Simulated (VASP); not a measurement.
# P (R-3m) in VASP: further runs

The runs below take P through single point, with LDA.

All numbers are computed with VASP 6.6.1; they aren't measurements. Logs are shortened: lines on timing, memory, paths and dates and some standing lists are left out, and cuts for length are marked.

### 1 The cell of the first run

Symmetry: R-3m, No. 166, trigonal system. The conventional cell has a = 3.408 Å, b = 3.408 Å, c = 8.779 Å, α = 90.00°, β = 90.00°, γ = 120.00°. Within 3.0 Å of P (site symmetry 3m) lie 6 P at 2.29 to 2.63 Å.

### 2 Single point, LDA

The input, INCAR:

```
SYSTEM = P
PREC = Accurate
ENCUT = 500
EDIFF = 1E-6
ISMEAR = -1
SIGMA = 0.02
LREAL = .FALSE.
LASPH = .TRUE.
NELM = 120
ALGO = Normal
ISIF = 2
LWAVE = .FALSE.
LCHARG = .FALSE.
GGA = CA
NBANDS = 12
GGA_COMPAT = .FALSE.
```

The input, KPOINTS:

```
Automatic mesh
0
G
  9 9 9
  0 0 0
```

The input, POSCAR:

```
P
1.0
    1.7042057764      0.9839236638      2.9261877332
   -1.7042057764      0.9839236638      2.9261877332
    0.0000000000     -1.9678473275      2.9261877332
P
2
Direct
    0.2335553723      0.2335553723      0.2335553723
    0.7664446277      0.7664446277      0.7664446277
```

Potentials or basis: VASP PAW LDA potentials, release 64 (P).

Started as:

```console
$ cat potpaw_LDA.64/P/POTCAR > POTCAR
$ mpirun -np 1 vasp_std > vasp.out
```

OUTCAR:

```text
SYSTEM = P
   PREC = Accurate
   ENCUT = 500
   EDIFF = 1E-6
   ISMEAR = -1
   LREAL = .FALSE.
   LASPH = .TRUE.
   NELM = 120
   ISIF = 2
   GGA = CA

 ion  position               nearest neighbor table
   1  0.234  0.234  0.234-   2 2.29   2 2.29   2 2.29   2 2.63   2 2.63   2 2.63
   2  0.766  0.766  0.766-   1 2.29   1 2.29   1 2.29   1 2.63   1 2.63   1 2.63

  LATTYP: Found a trigonal (rhomboedric) cell.
 ALAT       =     3.5263292181
 COS(alpha) =     0.5328801202

  Lattice vectors:

 A1 = (   1.7042057764,   0.9839236638,   2.9261877332)
 A2 = (  -1.7042057764,   0.9839236638,   2.9261877332)
 A3 = (   0.0000000000,  -1.9678473275,   2.9261877332)

Analysis of symmetry for initial positions (statically):
=====================================================================
 Subroutine PRICEL returns:
 Original cell was already a primitive cell.

 Routine SETGRP: Setting up the symmetry group for a
 trigonal (rhombohedral) supercell.

 Subroutine GETGRP returns: Found 12 space group operations
 (whereof 12 operations were pure point group operations)
 out of a pool of 12 trial point group operations.

The static configuration has the point symmetry D_3d.

Analysis of symmetry for dynamics (positions and initial velocities):
=====================================================================
 Subroutine PRICEL returns:
 Original cell was already a primitive cell.

 Routine SETGRP: Setting up the symmetry group for a
 trigonal (rhombohedral) supercell.

 Subroutine GETGRP returns: Found 12 space group operations
 (whereof 12 operations were pure point group operations)
 out of a pool of 12 trial point group operations.

The dynamic configuration has the point symmetry D_3d.

 Subroutine INISYM returns: Found 12 space group operations
 (whereof 12 operations are pure point group operations),
 and found     1 'primitive' translations

----------------------------------------------------------------------------------------

                                     Primitive cell

  volume of cell :      29.4399

  direct lattice vectors                    reciprocal lattice vectors
     1.704205776  0.983923664  2.926187733     0.293391800  0.169389835  0.113913858
    -1.704205776  0.983923664  2.926187733    -0.293391800  0.169389835  0.113913858
     0.000000000 -1.967847327  2.926187733     0.000000000 -0.338779669  0.113913858

  length of vectors
     3.526329218  3.526329218  3.526329218     0.357418566  0.357418566  0.357418566

  position of ions in fractional coordinates (direct lattice)
     0.233555372  0.233555372  0.233555372
     0.766444628  0.766444628  0.766444628

  ion indices of the primitive-cell ions
   primitive index   ion index
                 1           1
                 2           2

----------------------------------------------------------------------------------------

 KPOINTS: Automatic mesh

Automatic generation of k-mesh.
 Grid dimensions read from file:
 generate k-points for:    9    9    9

 Generating k-lattice:

  Cartesian coordinates                     Fractional coordinates (reciprocal lattice)
     0.032599089  0.018821093  0.012657095     0.111111111  0.000000000  0.000000000
    -0.032599089  0.018821093  0.012657095     0.000000000  0.111111111  0.000000000
     0.000000000 -0.037642185  0.012657095     0.000000000  0.000000000  0.111111111

  Length of vectors
     0.039713174  0.039713174  0.039713174

  Shift w.r.t. Gamma in fractional coordinates (k-lattice)
     0.000000000  0.000000000  0.000000000

 Subroutine IBZKPT returns following result:
 ===========================================

 Found     85 irreducible k-points:

 Following reciprocal coordinates:
            Coordinates               Weight
  0.000000  0.000000  0.000000      1.000000
  0.111111 -0.000000 -0.000000      6.000000
  0.222222 -0.000000  0.000000      6.000000
  0.333333 -0.000000  0.000000      6.000000
  0.444444 -0.000000  0.000000      6.000000
  0.111111  0.111111 -0.000000      6.000000
[... 16 lines left out ...]
 -0.333333  0.333333  0.000000      6.000000
  0.444444  0.444444 -0.000000      6.000000
 [... further k-points ...]
   k-points           NKPTS =     85   k-points in BZ     NKDIM =     85   number of bands    NBANDS=     12
   number of dos      NEDOS =    301   number of ions     NIONS =      2
   total plane-waves  NPLWV =  21952
   dimension x,y,z NGX =    28 NGY =   28 NGZ =   28
   dimension x,y,z NGXF=    56 NGYF=   56 NGZF=   56
   ions per type =               2
   NGX,Y,Z   is equivalent  to a cutoff of  13.20, 13.20, 13.20 a.u.
   NGXF,Y,Z  is equivalent  to a cutoff of  26.40, 26.40, 26.40 a.u.
 SYSTEM =  P
   PREC   = accura    normal or accurate (medium, high low for compatibility)
   ISTART =      0    job   : 0-new  1-cont  2-samecut
   ICHARG =      2    charge: 1-file 2-atom 10-const
   ISPIN  =      1    spin polarized calculation?
   LNONCOLLINEAR =      F non collinear calculations
   LSORBIT =      F    spin-orbit coupling
   LASPH  =      T    aspherical Exc in radial PAW
   ENCUT  =  500.0 eV  36.75 Ry    6.06 a.u.   6.43  6.43  6.43*2*pi/ulx,y,z
   NELM   =    120;   NELMIN=  2; NELMDL= -5     # of ELM steps
   EDIFF  = 0.1E-05   stopping-criterion for ELM
   LREAL  =      F    real-space projection
   EDIFFG = 0.1E-04   stopping-criterion for IOM
   NSW    =      0    number of steps for IOM
   IBRION =     -1    ionic relax: 0-MD 1-quasi-New 2-CG
   NFREE  =      0    steps in history (QN), initial steepest desc. (CG)
   ISIF   =      2    stress and relaxation
   ISYM   =      2    0-nonsym 1-usesym 2-fastsym
   POTIM  = 0.5000    time-step for ionic-motion
   TEBEG  =    0.0;   TEEND  =   0.0 temperature during run
   PSTRESS=    0.0 pullay stress
   NELECT =      10.0000    total number of electrons
   NUPDOWN=      -1.0000    fix difference up-down
   EMIN   =  10.00;   EMAX   =-10.00  energy-range for DOS
   EFERMI =   0.00;   METHOD = LEGACY
   ISMEAR =    -1;   SIGMA  =   0.02  broadening in eV -4-tet -1-fermi 0-gaus
   EFERMI_NEDOS =   21; number of points for ismear=-14 and -15
   IALGO  =     38    algorithm
   IMIX   =      4    mixing-type and parameters
     AMIX     =   0.40;   BMIX     =  1.00
     AMIX_MAG =   1.60;   BMIX_MAG =  1.00
  volume/ion in A,a.u.               =      14.72        99.34
  Fermi-wavevector in a.u.,A,eV,Ry     =   1.142254  2.158546 17.752110  1.304743
  Thomas-Fermi vector in A             =   2.278952
   LORBIT       =      0    0 simple, 1 ext, 2 COOP (PROOUT), +10 PAW based schemes
   GGA     = CA    functional components
   LHFCALC =     F    Hartree Fock is set to
   AEXX    =    0.0000 exact exchange contribution
   IVDW    =     0    specifies the selected vdW correction
   LEPSILON=     F    determine dielectric tensor
   LRPA    =     F    only Hartree local field effects (RPA)
 non-spin polarized calculation
  energy-cutoff  :      500.00
  volume of cell :       29.44
 maximum number of plane-waves:       767
 NGX is ok and might be reduce to    28

 number of electron      10.0000000 magnetization

 number of electron       9.9999999 magnetization

 Free energy of the ion-electron system (eV)
  ---------------------------------------------------
  ext. energy  EPLUGINS =         0.00000000
  ---------------------------------------------------
  free energy    TOTEN  =       -12.14134571 eV

  energy without entropy =      -12.14085096  energy(sigma->0) =      -12.14109834

 E-fermi :   9.9948     XC(G=0): -11.3174

 val. band max:        9.9822578745   @ k =  -0.3333   0.1111  -0.0000
 cond. band min:      10.0827259665   @ k =   0.4444   0.1111   0.1111
 fundamental gap:      0.1004680920
 Fermi energy:         9.9947627764

 k-point     1 :       0.0000    0.0000    0.0000
  band No.  band energies     occupation
      1      -7.0366      2.00000
      2       7.0720      2.00000
      3       7.2283      2.00000
      4       7.2283      2.00000
      5       7.5918      2.00000
      6      12.1521      0.00000
      7      13.2450      0.00000
      8      13.2450      0.00000
      9      15.4171      0.00000
     10      15.4171      0.00000
     11      16.4657      0.00000
     12      16.7512      0.00000

 k-point     2 :       0.1111   -0.0000   -0.0000
  band No.  band energies     occupation
      1      -6.8245      2.00000
      2       5.1840      2.00000
      3       7.0197      2.00000
      4       7.1206      2.00000
      5       8.8372      2.00000
      6      12.3802      0.00000
      7      12.9011      0.00000
      8      13.2181      0.00000
      9      14.5126      0.00000
     10      14.8479      0.00000
     11      15.5449      0.00000
     12      18.5605      0.00000

 k-point     3 :       0.2222   -0.0000    0.0000
  band No.  band energies     occupation
      1      -6.1914      2.00000
      2       2.7245      2.00000
      3       6.9064      2.00000
      4       6.9144      2.00000
      5       9.3930      2.00000
      6      11.5937      0.00000
      7      11.6219      0.00000
      8      12.4970      0.00000
      9      15.5107      0.00000
     10      15.7991      0.00000
     11      15.9097      0.00000
     12      21.3363      0.00000
[... 286 lines left out ...]
 k-point    23 :      -0.3333    0.3333    0.0000
  band No.  band energies     occupation
      1      -2.1518      2.00000
      2      -1.5459      2.00000
      3       1.9327      2.00000
      4       5.4965      2.00000
      5       6.3974      2.00000
      6      12.3926      0.00000
      7      14.2730      0.00000
      8      15.6324      0.00000
      9      17.2451      0.00000
     10      17.9384      0.00000
     11      19.9142      0.00000
     12      23.6017      0.00000

 k-point    24 :       0.4444    0.4444   -0.0000
  band No.  band energies     occupation
      1      -3.1889      2.00000
      2       0.5331      2.00000
      3       2.8158      2.00000
      4       4.3534      2.00000
      5       4.3685      2.00000
      6      10.0909      0.01619
      7      16.9044      0.00000
      8      17.6278      0.00000
      9      18.9173      0.00000
     10      19.0607      0.00000
     11      23.7149      0.00000
     12      23.7305      0.00000

 [... further k-points ...]

------------------------ aborting loop because EDIFF is reached ----------------------------------------

  FORCE on cell =-STRESS in cart. coord.  units (eV):
  Direction    XX          YY          ZZ          XY          YZ          ZX
  --------------------------------------------------------------------------------------
  -------------------------------------------------------------------------------------
  Total        0.1888089      0.1888089      0.1623850     -0.0000000      0.0000000     -0.0000000
  in kB       10.2753366     10.2753366      8.8373005     -0.0000000      0.0000000     -0.0000000
  external PRESSURE =       9.7959913 kB  Pullay stress =       0.0000000 kB

 VOLUME and BASIS-vectors are now :
 -----------------------------------------------------------------------------
  energy-cutoff  :      500.00
  volume of cell :       29.44
      direct lattice vectors                 reciprocal lattice vectors
     1.704205776  0.983923664  2.926187733     0.293391800  0.169389835  0.113913858
    -1.704205776  0.983923664  2.926187733    -0.293391800  0.169389835  0.113913858
     0.000000000 -1.967847327  2.926187733     0.000000000 -0.338779669  0.113913858

 POSITION                                       TOTAL-FORCE (eV/Angst)
 -----------------------------------------------------------------------------------
      0.00000      0.00000      2.05028         0.000000      0.000000      0.014463
      0.00000      0.00000      6.72828         0.000000     -0.000000     -0.014463
 -----------------------------------------------------------------------------------
    total drift:                                0.000000      0.000000     -0.000000

  FREE ENERGIE OF THE ION-ELECTRON SYSTEM (eV)
  ---------------------------------------------------
  free  energy   TOTEN  =       -12.1413457128 eV

  energy  without entropy=      -12.1408509648  energy(sigma->0) =      -12.14109834
```

It took 20 s on 1 thread of Intel Xeon Platinum 8259CL at 2.50GHz (Skylake/Cascade Lake), shared host; peak memory 0.14 GiB.

Results:

```
Free energy            : -12.1413 eV
Pressure               : 1.0 GPa
Largest force          : 0.014 eV/Å
Band gap on the k mesh : zero (bands 5 and 6 overlap by 0.98 eV)
```

Forces in eV/Å, atoms in the order of the input:
```
P    0.000  0.000  0.014
P    0.000  0.000 -0.014
```

Levels at points of the mesh, in eV from the Fermi level:
```tsv
k point	band 1	band 2	band 3	band 4	band 5	band 6	band 7	band 8	band 9	band 10
(0.00, 0.00, 0.00)	-17.03	-2.92	-2.77	-2.77	-2.40	2.16	3.25	3.25	5.42	5.42
```

[end of part 1 of 2]

The gap in the log of VASP goes by the Fermi energy; the results here count the filled bands.